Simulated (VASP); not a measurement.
# Fe (P6_3/mmc) in VASP: further runs, part 3 of 3

VASP 6.6.1. Earlier steps stand in the parts before.

## 5. Electric field gradients, PBEsol (volume scaled by 0.9405)

File INCAR:

```
SYSTEM = Fe
PREC     = Accurate       ! precision mode
ENCUT    = 520            ! plane-wave cutoff, eV
EDIFF    = 1E-8           ! SCF threshold, eV
ISMEAR   = -1             ! smearing method
SIGMA    = 0.08           ! smearing width, eV
LREAL    = .FALSE.        ! projectors in reciprocal space
LASPH    = .TRUE.         ! aspherical terms in the spheres
NELM     = 60             ! most SCF steps
ALGO     = Normal         ! electronic algorithm
ISIF     = 2              ! what is computed and relaxed
LWAVE    = .FALSE.        ! write WAVECAR
LCHARG   = .FALSE.        ! write CHGCAR
GGA      = PS             ! functional
LEFG     = .TRUE.       
NBANDS   = 15             ! bands
```

File KPOINTS:

```
regular mesh
0
G
  17 17 10
  0 0 0
```

File POSCAR:

```
Fe
1.0
    2.3848896599      0.0000000000      0.0000000000
   -1.1924448299      2.0653750307      0.0000000000
    0.0000000000      0.0000000000      3.7641728074
Fe
2
Direct
    0.3333333333      0.6666666667      0.2500000000
    0.6666666667      0.3333333333      0.7500000000
```

Potentials or basis: VASP PAW PBE potentials, release 64 (Fe).

On the command line:

```sh
$ cat potpaw_PBE.64/Fe/POTCAR > POTCAR
$ mpirun -np 1 vasp_std > vasp.out
```

OUTCAR:

```text
SYSTEM = Fe
   PREC = Accurate
   ENCUT = 520
   EDIFF = 1E-8
   ISMEAR = -1
   LREAL = .FALSE.
   LASPH = .TRUE.
   NELM = 60
   ISIF = 2
   GGA = PS

 ion  position               nearest neighbor table
   1  0.333  0.667  0.250-   2 2.33   2 2.33   2 2.33   2 2.33   2 2.33   2 2.33
   2  0.667  0.333  0.750-   1 2.33   1 2.33   1 2.33   1 2.33   1 2.33   1 2.33

  LATTYP: Found a hexagonal cell.
 ALAT       =     2.3848896599
 C/A-ratio  =     1.5783425417

  Lattice vectors:

 A1 = (   2.3848896599,   0.0000000000,   0.0000000000)
 A2 = (  -1.1924448299,   2.0653750307,   0.0000000000)
 A3 = (   0.0000000000,   0.0000000000,   3.7641728074)

Analysis of symmetry for initial positions (statically):
=====================================================================
 Subroutine PRICEL returns:
 Original cell was already a primitive cell.

 Routine SETGRP: Setting up the symmetry group for a
 hexagonal supercell.
[... 623 lines left out ...]
  volume of cell :       18.54
      direct lattice vectors                 reciprocal lattice vectors
     2.384889660  0.000000000  0.000000000     0.419306611  0.242086785  0.000000000
    -1.192444830  2.065375031  0.000000000     0.000000000  0.484173569  0.000000000
     0.000000000  0.000000000  3.764172807     0.000000000  0.000000000  0.265662617

 POSITION                                       TOTAL-FORCE (eV/Angst)
 -----------------------------------------------------------------------------------
     -0.00000      1.37692      0.94104         0.000000      0.000000      0.000000
      1.19244      0.68846      2.82313        -0.000000      0.000000      0.000000
 -----------------------------------------------------------------------------------
    total drift:                                0.000000     -0.000000     -0.000000

  FREE ENERGIE OF THE ION-ELECTRON SYSTEM (eV)
  ---------------------------------------------------
  free  energy   TOTEN  =       -17.8302990215 eV

  energy  without entropy=      -17.7814610117  energy(sigma->0) =      -17.80588002

 Electric field gradients (V/A^2)
---------------------------------------------------------------------
 ion       V_xx      V_yy      V_zz      V_xy      V_xz      V_yz
---------------------------------------------------------------------
   1       4.551     4.552    -9.103     0.001     0.000    -0.000
   2       4.551     4.552    -9.103     0.001    -0.000     0.000
---------------------------------------------------------------------

 Electric field gradients after diagonalization (V/A^2)
 (convention: |V_zz| > |V_xx| > |V_yy|)
----------------------------------------------------------------------
 ion       V_xx      V_yy      V_zz     asymmetry (V_yy - V_xx)/ V_zz
----------------------------------------------------------------------
   1       4.552     4.550    -9.103       0.000
   2       4.552     4.550    -9.103       0.000
----------------------------------------------------------------------

           NMR quadrupolar parameters

 Cq : quadrupolar parameter    Cq=e*Q*V_zz/h
 eta: asymmetry parameters     (V_yy - V_xx)/ V_zz
 Q  : nuclear electric quadrupole moment in mb (millibarn)
----------------------------------------------------------------------
 ion       Cq(MHz)       eta       Q (mb)
----------------------------------------------------------------------
   1      -0.022       0.000       1.000
   2      -0.022       0.000       1.000
----------------------------------------------------------------------
```

OSZICAR:

```text
N       E                     dE             d eps       ncg     rms          rms(c)
DAV:   1     0.743658321840E+02    0.74366E+02   -0.72353E+03  6092   0.146E+03
DAV:   2    -0.191556461297E+02   -0.93521E+02   -0.83375E+02  5940   0.247E+02
DAV:   3    -0.211543234646E+02   -0.19987E+01   -0.19318E+01  7193   0.523E+01
DAV:   4    -0.211662175289E+02   -0.11894E-01   -0.11893E-01  7102   0.344E+00
DAV:   5    -0.211663684407E+02   -0.15091E-03   -0.15091E-03  7263   0.384E-01    0.204E+01
DAV:   6    -0.180096556858E+02    0.31567E+01   -0.11320E+01  6682   0.739E+01    0.156E+00
DAV:   7    -0.178758122327E+02    0.13384E+00   -0.59889E-01  7207   0.150E+01    0.117E+00
DAV:   8    -0.178431170390E+02    0.32695E-01   -0.36305E-03  9060   0.887E-01    0.562E-01
DAV:   9    -0.178302798539E+02    0.12837E-01   -0.23923E-03  8529   0.589E-01    0.603E-02
DAV:  10    -0.178303070212E+02   -0.27167E-04   -0.12394E-04  7632   0.179E-01    0.327E-02
DAV:  11    -0.178302981308E+02    0.88904E-05   -0.67259E-06  8070   0.579E-02    0.419E-03
DAV:  12    -0.178302986942E+02   -0.56339E-06   -0.36520E-07  6766   0.720E-03    0.190E-03
DAV:  13    -0.178302989396E+02   -0.24542E-06   -0.64381E-09  5119   0.149E-03    0.251E-04
DAV:  14    -0.178302990258E+02   -0.86190E-07   -0.17856E-09  3684   0.440E-04    0.608E-05
DAV:  15    -0.178302990215E+02    0.43144E-08   -0.20766E-10  3474   0.172E-04
   1 F= -.17830299E+02 E0= -.17805880E+02  d E =-.488380E-01
```

stdout:

```text
POSCAR found type information on POSCAR Fe
 POSCAR found :  1 types and       2 ions
 scaLAPACK will be used
 -----------------------------------------------------------------------------
|                                                                             |
|                                                                             |
|     You enforced a specific xc type in the INCAR file but a different       |
|     I HOPE YOU KNOW WHAT YOU ARE DOING!                                     |
|                                                                             |
 -----------------------------------------------------------------------------

 LDA part: xc-table for (Slater+PW92), standard interpolation
 POSCAR, INCAR and KPOINTS ok, starting setup
 FFT: planning ... GRIDC
 FFT: planning ... GRID_SOFT
 FFT: planning ... GRID
 WAVECAR not read
 entering main loop
ion   1

ion   2
```

It took 31 s on 1 thread of AMD EPYC 9R14 (Zen 4), shared host; peak memory 0.13 GiB.

What came out:

- Free energy: -17.8303 eV
- Pressure: 20.6 GPa
- Band gap on the k mesh: zero (band 8 reaches 8.84 eV, above the bottom of band 9 at 6.73 eV)

Stress tensor (GPa, compression positive):
```
20.07  0.00  0.00
 0.00 20.07  0.00
 0.00  0.00 21.82
```

Electric field gradients, principal values (V/Å²):
```csv
atom,least,middle,greatest (by size)
1 Fe,4.550,4.552,-9.103
2 Fe,4.550,4.552,-9.103
```

Caveat: without QUAD_EFG the Cq values of the log hold for a quadrupole moment of 1 mb, not for the nuclei; the PAW data sets were made with another functional, which shifts forces and pressure a little; the run has no spin polarisation.
